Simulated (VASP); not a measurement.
# Rb (P6/mmm) in VASP: single point with PBE

Aim: the single point of Rb with PBE.

All numbers are computed with VASP 6.6.1; they aren't measurements. Logs are shortened: lines on timing, memory, paths and dates and some standing lists are left out, and cuts for length are marked.

### Step 1. The cell of the first run

Symmetry: P6/mmm, No. 191, hexagonal system. Conventional cell: a = 7.493 Å, b = 7.493 Å, c = 4.465 Å, α = 90.00°, β = 90.00°, γ = 120.00°. Within 5.9 Å of Rb (site symmetry 6/mmm) lie 14 Rb at 4.47 to 4.87 Å. Rb (site symmetry -6m2) has 11 Rb at 4.33 to 4.87 Å within 5.7 Å.

This isn't the form of Rb at room conditions, which is bcc.

### Step 2. Single point, PBE

Contents of INCAR:

```
SYSTEM = Rb
PREC = Accurate
ENCUT = 520
EDIFF = 1E-6
ISMEAR = -1
SIGMA = 0.08
LREAL = .FALSE.
LASPH = .TRUE.
NELM = 80
ALGO = Normal
ISIF = 2
LWAVE = .FALSE.
LCHARG = .TRUE.
GGA = PE
LELF = .TRUE.
LVHAR = .TRUE.
NBANDS = 20
```

Contents of KPOINTS:

```
Automatic mesh
0
G
  5 5 7
  0 0 0
```

Contents of POSCAR:

```
Rb
1.0
    7.4930833767      0.0000000000      0.0000000000
   -3.7465416883      6.4892005569      0.0000000000
    0.0000000000      0.0000000000      4.4653604517
Rb
3
Direct
    0.0000000000      0.0000000000      0.0000000000
    0.3333333333      0.6666666667      0.5000000000
    0.6666666667      0.3333333333      0.5000000000
```

Potentials or basis: VASP PAW PBE potentials, release 64 (Rb_sv).

Run with:

```bash
$ cat potpaw_PBE.64/Rb_sv/POTCAR > POTCAR
$ mpirun -np 1 vasp_std > vasp.out
```

OUTCAR:

```text
SYSTEM = Rb
   PREC = Accurate
   ENCUT = 520
   EDIFF = 1E-6
   ISMEAR = -1
   LREAL = .FALSE.
   LASPH = .TRUE.
   NELM = 80
   ISIF = 2
   GGA = PE

 ion  position               nearest neighbor table
   1  0.000  0.000  0.000-   2 4.87   3 4.87   2 4.87   3 4.87   2 4.87   2 4.87   3 4.87   3 4.87
                             3 4.87   3 4.87   2 4.87   2 4.87
   2  0.333  0.667  0.500-   3 4.33   3 4.33   3 4.33   1 4.87   1 4.87   1 4.87   1 4.87   1 4.87
                             1 4.87
   3  0.667  0.333  0.500-   2 4.33   2 4.33   2 4.33   1 4.87   1 4.87   1 4.87   1 4.87   1 4.87
                             1 4.87

  LATTYP: Found a hexagonal cell.
 ALAT       =     7.4930833767
 C/A-ratio  =     0.5959309709

  Lattice vectors:

 A1 = (   7.4930833767,   0.0000000000,   0.0000000000)
 A2 = (  -3.7465416883,   6.4892005569,   0.0000000000)
 A3 = (   0.0000000000,   0.0000000000,   4.4653604517)

Analysis of symmetry for initial positions (statically):
=====================================================================
 Subroutine PRICEL returns:
 Original cell was already a primitive cell.

 Routine SETGRP: Setting up the symmetry group for a
 hexagonal supercell.

 Subroutine GETGRP returns: Found 24 space group operations
 (whereof 24 operations were pure point group operations)
 out of a pool of 24 trial point group operations.

The static configuration has the point symmetry D_6h.

Analysis of symmetry for dynamics (positions and initial velocities):
=====================================================================
 Subroutine PRICEL returns:
 Original cell was already a primitive cell.

 Routine SETGRP: Setting up the symmetry group for a
 hexagonal supercell.

 Subroutine GETGRP returns: Found 24 space group operations
 (whereof 24 operations were pure point group operations)
 out of a pool of 24 trial point group operations.

The dynamic configuration has the point symmetry D_6h.

 Subroutine INISYM returns: Found 24 space group operations
 (whereof 24 operations are pure point group operations),
 and found     1 'primitive' translations

----------------------------------------------------------------------------------------

                                     Primitive cell

  volume of cell :     217.1242

  direct lattice vectors                    reciprocal lattice vectors
     7.493083377  0.000000000  0.000000000     0.133456409  0.077051094  0.000000000
    -3.746541688  6.489200557  0.000000000     0.000000000  0.154102187  0.000000000
     0.000000000  0.000000000  4.465360452     0.000000000  0.000000000  0.223946087

  length of vectors
     7.493083377  7.493083377  4.465360452     0.154102187  0.154102187  0.223946087

  position of ions in fractional coordinates (direct lattice)
     0.000000000  0.000000000  0.000000000
     0.333333333  0.666666667  0.500000000
     0.666666667  0.333333333  0.500000000

  ion indices of the primitive-cell ions
   primitive index   ion index
                 1           1
                 2           2
                 3           3

----------------------------------------------------------------------------------------

 KPOINTS: Automatic mesh

Automatic generation of k-mesh.
 Grid dimensions read from file:
 generate k-points for:    5    5    7

 Generating k-lattice:

  Cartesian coordinates                     Fractional coordinates (reciprocal lattice)
     0.026691282  0.015410219  0.000000000     0.200000000  0.000000000  0.000000000
     0.000000000  0.030820437  0.000000000     0.000000000  0.200000000  0.000000000
     0.000000000  0.000000000  0.031992298     0.000000000  0.000000000  0.142857143

  Length of vectors
     0.030820437  0.030820437  0.031992298

  Shift w.r.t. Gamma in fractional coordinates (k-lattice)
     0.000000000  0.000000000  0.000000000

 Subroutine IBZKPT returns following result:
 ===========================================

 Found     20 irreducible k-points:

 Following reciprocal coordinates:
            Coordinates               Weight
  0.000000  0.000000  0.000000      1.000000
  0.200000 -0.000000  0.000000      6.000000
  0.400000 -0.000000  0.000000      6.000000
  0.200000  0.200000  0.000000      6.000000
  0.400000  0.200000  0.000000      6.000000
  0.000000  0.000000  0.142857      2.000000
[... 12 lines left out ...]
  0.200000  0.200000  0.428571     12.000000
  0.400000  0.200000  0.428571     12.000000
   k-points           NKPTS =     20   k-points in BZ     NKDIM =     20   number of bands    NBANDS=     20
   number of dos      NEDOS =    301   number of ions     NIONS =      3
   total plane-waves  NPLWV = 112896
   dimension x,y,z NGX =    56 NGY =   56 NGZ =   36
   dimension x,y,z NGXF=   112 NGYF=  112 NGZF=   72
   ions per type =               3
   NGX,Y,Z   is equivalent  to a cutoff of  12.42, 12.42, 13.40 a.u.
   NGXF,Y,Z  is equivalent  to a cutoff of  24.85, 24.85, 26.81 a.u.
 SYSTEM =  Rb
   PREC   = accura    normal or accurate (medium, high low for compatibility)
   ISTART =      0    job   : 0-new  1-cont  2-samecut
   ICHARG =      2    charge: 1-file 2-atom 10-const
   ISPIN  =      1    spin polarized calculation?
   LNONCOLLINEAR =      F non collinear calculations
   LSORBIT =      F    spin-orbit coupling
   LASPH  =      T    aspherical Exc in radial PAW
   ENCUT  =  520.0 eV  38.22 Ry    6.18 a.u.  13.93 13.93  8.30*2*pi/ulx,y,z
   NELM   =     80;   NELMIN=  2; NELMDL= -5     # of ELM steps
   EDIFF  = 0.1E-05   stopping-criterion for ELM
   LREAL  =      F    real-space projection
   EDIFFG = 0.1E-04   stopping-criterion for IOM
   NSW    =      0    number of steps for IOM
   IBRION =     -1    ionic relax: 0-MD 1-quasi-New 2-CG
   NFREE  =      0    steps in history (QN), initial steepest desc. (CG)
   ISIF   =      2    stress and relaxation
   ISYM   =      2    0-nonsym 1-usesym 2-fastsym
   POTIM  = 0.5000    time-step for ionic-motion
   TEBEG  =    0.0;   TEEND  =   0.0 temperature during run
   PSTRESS=    0.0 pullay stress
   NELECT =      27.0000    total number of electrons
   NUPDOWN=      -1.0000    fix difference up-down
   EMIN   =  10.00;   EMAX   =-10.00  energy-range for DOS
   EFERMI =   0.00;   METHOD = LEGACY
   ISMEAR =    -1;   SIGMA  =   0.08  broadening in eV -4-tet -1-fermi 0-gaus
   EFERMI_NEDOS =   21; number of points for ismear=-14 and -15
   IALGO  =     38    algorithm
   IMIX   =      4    mixing-type and parameters
     AMIX     =   0.40;   BMIX     =  1.00
     AMIX_MAG =   1.60;   BMIX_MAG =  1.00
  volume/ion in A,a.u.               =      72.37       488.41
  Fermi-wavevector in a.u.,A,eV,Ry     =   0.817134  1.544160  9.084720  0.667708
  Thomas-Fermi vector in A             =   1.927527
   LORBIT       =      0    0 simple, 1 ext, 2 COOP (PROOUT), +10 PAW based schemes
   GGA     = PE    functional components
   LHFCALC =     F    Hartree Fock is set to
   AEXX    =    0.0000 exact exchange contribution
   IVDW    =     0    specifies the selected vdW correction
   LEPSILON=     F    determine dielectric tensor
   LRPA    =     F    only Hartree local field effects (RPA)
 non-spin polarized calculation
  energy-cutoff  :      520.00
  volume of cell :      217.12
 maximum number of plane-waves:      5868
 NGX is ok and might be reduce to    56

 number of electron      27.0000000 magnetization

 Free energy of the ion-electron system (eV)
  ---------------------------------------------------
  ext. energy  EPLUGINS =         0.00000000
  ---------------------------------------------------
  free energy    TOTEN  =        -2.66699673 eV

  energy without entropy =       -2.61895715  energy(sigma->0) =       -2.64297694

 E-fermi :   0.5829     XC(G=0):  -6.0501

 val. band max:        0.5677069839   @ k =   0.2000   0.2000   0.1429
 cond. band min:       0.7722618235   @ k =   0.4000   0.2000   0.4286
 fundamental gap:      0.2045548396
 Fermi energy:         0.5829092836

 k-point     1 :       0.0000    0.0000    0.0000
  band No.  band energies     occupation
      1     -28.2759      2.00000
      2     -28.2601      2.00000
      3     -28.1480      2.00000
      4     -12.4538      2.00000
      5     -12.4538      2.00000
      6     -12.3401      2.00000
[... 12 lines left out ...]
     19       2.1480      0.00000
     20       4.0062      0.00000

 k-point     2 :       0.2000   -0.0000    0.0000
  band No.  band energies     occupation
      1     -28.2745      2.00000
      2     -28.2614      2.00000
      3     -28.1481      2.00000
      4     -12.4655      2.00000
      5     -12.4503      2.00000
      6     -12.3292      2.00000
[... 12 lines left out ...]
     19       2.8822      0.00000
     20       4.0110      0.00000

 k-point     3 :       0.4000   -0.0000    0.0000
  band No.  band energies     occupation
      1     -28.2714      2.00000
      2     -28.2644      2.00000
      3     -28.1482      2.00000
      4     -12.4807      2.00000
      5     -12.4284      2.00000
      6     -12.3439      2.00000
[... 12 lines left out ...]
     19       3.3537      0.00000
     20       3.3616      0.00000

 k-point     4 :       0.2000    0.2000    0.0000
  band No.  band energies     occupation
      1     -28.2721      2.00000
      2     -28.2637      2.00000
      3     -28.1482      2.00000
      4     -12.4731      2.00000
      5     -12.4398      2.00000
      6     -12.3403      2.00000
[... 337 lines left out ...]
 k-point    19 :       0.2000    0.2000    0.4286
  band No.  band energies     occupation
      1     -28.2655      2.00000
      2     -28.2572      2.00000
      3     -28.1416      2.00000
      4     -12.4562      2.00000
      5     -12.4526      2.00000
      6     -12.4258      2.00000
[... 12 lines left out ...]
     19       2.9499      0.00000
     20       3.1950      0.00000

 k-point    20 :       0.4000    0.2000    0.4286
  band No.  band energies     occupation
      1     -28.2629      2.00000
      2     -28.2598      2.00000
      3     -28.1416      2.00000
      4     -12.4645      2.00000
      5     -12.4487      2.00000
      6     -12.4346      2.00000
[... 12 lines left out ...]
     19       2.9241      0.00000
     20       3.4950      0.00000

------------------------ aborting loop because EDIFF is reached ----------------------------------------

  FORCE on cell =-STRESS in cart. coord.  units (eV):
  Direction    XX          YY          ZZ          XY          YZ          ZX
  --------------------------------------------------------------------------------------
  -------------------------------------------------------------------------------------
  Total        1.3580525      1.3580525      1.3574742      0.0000000      0.0000000      0.0000000
  in kB       10.0211802     10.0211802     10.0169124      0.0000000      0.0000000      0.0000000
  external PRESSURE =      10.0197576 kB  Pullay stress =       0.0000000 kB

 VOLUME and BASIS-vectors are now :
 -----------------------------------------------------------------------------
  energy-cutoff  :      520.00
  volume of cell :      217.12
      direct lattice vectors                 reciprocal lattice vectors
     7.493083377  0.000000000  0.000000000     0.133456409  0.077051094  0.000000000
    -3.746541688  6.489200557  0.000000000     0.000000000  0.154102187  0.000000000
     0.000000000  0.000000000  4.465360452     0.000000000  0.000000000  0.223946087

 POSITION                                       TOTAL-FORCE (eV/Angst)
 -----------------------------------------------------------------------------------
      0.00000      0.00000      0.00000         0.000000      0.000000      0.000000
     -0.00000      4.32613      2.23268        -0.000000     -0.000000     -0.000000
      3.74654      2.16307      2.23268         0.000000      0.000000      0.000000
 -----------------------------------------------------------------------------------
    total drift:                                0.000000     -0.000000      0.000000

  FREE ENERGIE OF THE ION-ELECTRON SYSTEM (eV)
  ---------------------------------------------------
  free  energy   TOTEN  =        -2.6669967280 eV

  energy  without entropy=       -2.6189571528  energy(sigma->0) =       -2.64297694
```

Run time: 34 s. Hardware: 1 thread of Intel Xeon 6975P-C (Granite Rapids), shared host; peak memory 0.32 GiB.

What came out:

- Free energy: -2.6670 eV
- Pressure: 1.0 GPa
- Band gap on the k mesh: zero (an odd number of electrons rules out a gap without spin polarisation)

Levels at points of the mesh, in eV from the Fermi level:
```tsv
k point	band 9	band 10	band 11	band 12	band 13	band 14	band 15	band 16	band 17	band 18
(0.00, 0.00, 0.00)	-12.85	-12.80	-12.80	-12.76	-2.27	1.15	1.16	1.16	1.17	1.17
```

The gap in the log of VASP goes by the Fermi energy; the results here count the filled bands.